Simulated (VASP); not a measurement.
# Hf5H2 (P-3m1) in VASP: further runs, part 2 of 3

VASP 6.6.1. Earlier steps stand in the parts before.

## Step 3: Single point, PBE

This run uses another cell than the first one, of 17.05 Å³/atom.

INCAR reads:

```
SYSTEM = Hf5H2
ALGO = Normal
EDIFF = 1E-6
ENCUT = 520
GGA = PE
ISIF = 2
ISMEAR = 0
LASPH = .True.
LCHARG = .False.
LREAL = .False.
LWAVE = .False.
NBANDS = 35
NELM = 80
PREC = Accurate
SIGMA = 0.2
```

KPOINTS reads:

```
k-points
0
Gamma
  6 6 2
  0 0 0
```

POSCAR reads:

```
Hf5H2
1.0
    3.2370346151      0.0000000000      0.0000000000
   -1.6185173076      2.8033542096      0.0000000000
    0.0000000000      0.0000000000     13.1517998000
Hf H
5 2
Direct
    0.0000000000      0.0000000000      0.0000000000
    0.6666666667      0.3333333333      0.7890903610
    0.3333333333      0.6666666667      0.2109096390
    0.6666666667      0.3333333333      0.4008018937
    0.3333333333      0.6666666667      0.5991981063
    0.0000000000      0.0000000000      0.1514829051
    0.0000000000      0.0000000000      0.8485170949
```

Potentials or basis: VASP PAW PBE potentials, release 64 (Hf_pv, H).

The run is started by

```
$ cat potpaw_PBE.64/Hf_pv/POTCAR potpaw_PBE.64/H/POTCAR > POTCAR
$ mpirun -np 1 vasp_std > vasp.out
```

OUTCAR:

```text
SYSTEM = Hf5H2
   EDIFF = 1E-6
   ENCUT = 520
   GGA = PE
   ISIF = 2
   ISMEAR = 0
   LASPH = .True.
   LREAL = .False.
   NELM = 80
   PREC = Accurate

 ion  position               nearest neighbor table
   1  0.000  0.000  0.000-   7 1.99   6 1.99   2 3.34   3 3.34   2 3.34   3 3.34   2 3.34   3 3.34

   2  0.667  0.333  0.789-   7 2.03   7 2.03   7 2.03   5 3.12   5 3.12   5 3.12   1 3.34   1 3.34
                             1 3.34
   3  0.333  0.667  0.211-   6 2.03   6 2.03   6 2.03   4 3.12   4 3.12   4 3.12   1 3.34   1 3.34
                             1 3.34
   4  0.667  0.333  0.401-   3 3.12   3 3.12   3 3.12   5 3.21   5 3.21   5 3.21
   5  0.333  0.667  0.599-   2 3.12   2 3.12   2 3.12   4 3.21   4 3.21   4 3.21
   6  0.000  0.000  0.151-   1 1.99   3 2.03   3 2.03   3 2.03
   7  0.000  0.000  0.849-   1 1.99   2 2.03   2 2.03   2 2.03

  LATTYP: Found a hexagonal cell.
 ALAT       =     3.2370346151
 C/A-ratio  =     4.0629160215

  Lattice vectors:

 A1 = (   3.2370346151,   0.0000000000,   0.0000000000)
 A2 = (  -1.6185173076,   2.8033542096,   0.0000000000)
 A3 = (   0.0000000000,   0.0000000000,  13.1517998000)

Analysis of symmetry for initial positions (statically):
=====================================================================
 Subroutine PRICEL returns:
 Original cell was already a primitive cell.

 Routine SETGRP: Setting up the symmetry group for a
 hexagonal supercell.

 Subroutine GETGRP returns: Found 12 space group operations
 (whereof 12 operations were pure point group operations)
 out of a pool of 24 trial point group operations.

The static configuration has the point symmetry D_3d.

Analysis of symmetry for dynamics (positions and initial velocities):
=====================================================================
 Subroutine PRICEL returns:
 Original cell was already a primitive cell.

 Routine SETGRP: Setting up the symmetry group for a
 hexagonal supercell.

[... 125 lines left out ...]
  Fermi-wavevector in a.u.,A,eV,Ry     =   1.241097  2.345334 20.957355  1.540322
  Thomas-Fermi vector in A             =   2.375510
   LORBIT       =      0    0 simple, 1 ext, 2 COOP (PROOUT), +10 PAW based schemes
   GGA     = PE    functional components
   LHFCALC =     F    Hartree Fock is set to
   AEXX    =    0.0000 exact exchange contribution
   IVDW    =     0    specifies the selected vdW correction
   LEPSILON=     F    determine dielectric tensor
   LRPA    =     F    only Hartree local field effects (RPA)
 non-spin polarized calculation
 Gauss-broadening in eV      SIGMA  =   0.20
  energy-cutoff  :      520.00
  volume of cell :      119.35
 maximum number of plane-waves:      3258
   NGX = 13   NGY = 13   NGZ = 49

 number of electron      52.0000004 magnetization

 Free energy of the ion-electron system (eV)
  ---------------------------------------------------
  ext. energy  EPLUGINS =         0.00000000
  ---------------------------------------------------
  free energy    TOTEN  =       -57.60591467 eV

  energy without entropy =      -57.49151420  energy(sigma->0) =      -57.54871444

 E-fermi :   4.5937     XC(G=0): -11.1731

 val. band max:        4.5729656588   @ k =   0.0000   0.0000   0.5000
 cond. band min:       4.6456062921   @ k =   0.5000  -0.0000   0.0000
 fundamental gap:      0.0726406332
 Fermi energy:         4.5936834169

 k-point     1 :       0.0000    0.0000    0.0000
  band No.  band energies     occupation
      1     -26.3733      2.00000
      2     -26.3332      2.00000
      3     -26.0514      2.00000
      4     -25.8920      2.00000
      5     -25.8266      2.00000
      6     -25.8266      2.00000
[... 521 lines left out ...]
     34       7.4730      0.00000
     35       7.8742      0.00000

------------------------ aborting loop because EDIFF is reached ----------------------------------------

  FORCE on cell =-STRESS in cart. coord.  units (eV):
  Direction    XX          YY          ZZ          XY          YZ          ZX
  --------------------------------------------------------------------------------------
  -------------------------------------------------------------------------------------
  Total       -0.3473859     -0.3473859     -0.4792676      0.0000000      0.0000000     -0.0000000
  in kB       -4.6635030     -4.6635030     -6.4339562      0.0000000      0.0000000     -0.0000000
  external PRESSURE =      -5.2536541 kB  Pullay stress =       0.0000000 kB

 VOLUME and BASIS-vectors are now :
 -----------------------------------------------------------------------------
  energy-cutoff  :      520.00
  volume of cell :      119.35
      direct lattice vectors                 reciprocal lattice vectors
     3.237034615  0.000000000  0.000000000     0.308924716  0.178357768  0.000000000
    -1.618517308  2.803354210  0.000000000     0.000000000  0.356715536  0.000000000
     0.000000000  0.000000000 13.151799800     0.000000000  0.000000000  0.076035221

 POSITION                                       TOTAL-FORCE (eV/Angst)
 -----------------------------------------------------------------------------------
      0.00000      0.00000      0.00000         0.000000      0.000000     -0.000000
      1.61852      0.93445     10.37796        -0.000000      0.000000      0.011620
     -0.00000      1.86890      2.77384         0.000000      0.000000     -0.011620
      1.61852      0.93445      5.27127         0.000000     -0.000000      0.002335
     -0.00000      1.86890      7.88053        -0.000000      0.000000     -0.002335
      0.00000      0.00000      1.99227        -0.000000     -0.000000     -0.004483
      0.00000      0.00000     11.15953         0.000000      0.000000      0.004483
 -----------------------------------------------------------------------------------
    total drift:                                0.000000     -0.000000     -0.000000

  FREE ENERGIE OF THE ION-ELECTRON SYSTEM (eV)
  ---------------------------------------------------
  free  energy   TOTEN  =       -57.6059146730 eV

  energy  without entropy=      -57.4915141976  energy(sigma->0) =      -57.54871444
```

It took 95 s on 1 thread of Intel Xeon Platinum 8124M at 3.00GHz (Skylake/Cascade Lake), shared host; peak memory 0.24 GiB.

Results:

| Quantity | Value |
| --- | --- |
| Free energy | -57.6059 eV |
| Pressure | -0.5 GPa |
| Largest force | 0.012 eV/Å |
| Band gap on the k mesh | zero (bands 26 and 27 overlap by 1.07 eV) |

Forces on the atoms (eV/Å):
```
Hf   0.000  0.000  0.000
Hf   0.000  0.000  0.012
Hf   0.000  0.000 -0.012
Hf   0.000  0.000  0.002
Hf   0.000  0.000 -0.002
H    0.000  0.000 -0.004
H    0.000  0.000  0.004
```

Stress tensor (GPa, compression positive):
```
-0.47  0.00  0.00
 0.00 -0.47  0.00
 0.00  0.00 -0.64
```

Levels at points of the mesh, in eV from the Fermi level:
| k point | band 23 | band 24 | band 25 | band 26 | band 27 | band 28 | band 29 | band 30 |
| --- | --- | --- | --- | --- | --- | --- | --- | --- |
| (0.00, 0.00, 0.00) | 0.17 | 0.30 | 0.82 | 0.82 | 1.09 | 1.09 | 1.16 | 1.16 |
| (0.50, 0.00, 0.00) | -1.50 | -0.96 | -0.82 | 0.05 | 0.55 | 0.83 | 1.00 | 1.13 |
| (0.00, 0.00, 0.50) | -0.02 | 0.78 | 0.92 | 0.92 | 0.95 | 0.95 | 0.97 | 1.10 |
| (0.50, 0.00, 0.50) | -1.14 | -0.92 | -0.77 | -0.33 | 0.49 | 0.86 | 0.89 | 1.09 |

Caveat: the k points lie up to 0.37 Å⁻¹ apart, too coarse for converged energies and pressures of a metal; spin-orbit coupling is left out, which moves the levels of the heavy elements.

(Part 2 of 3 ends here.)

The gap in the log of VASP goes by the Fermi energy; the results here count the filled bands.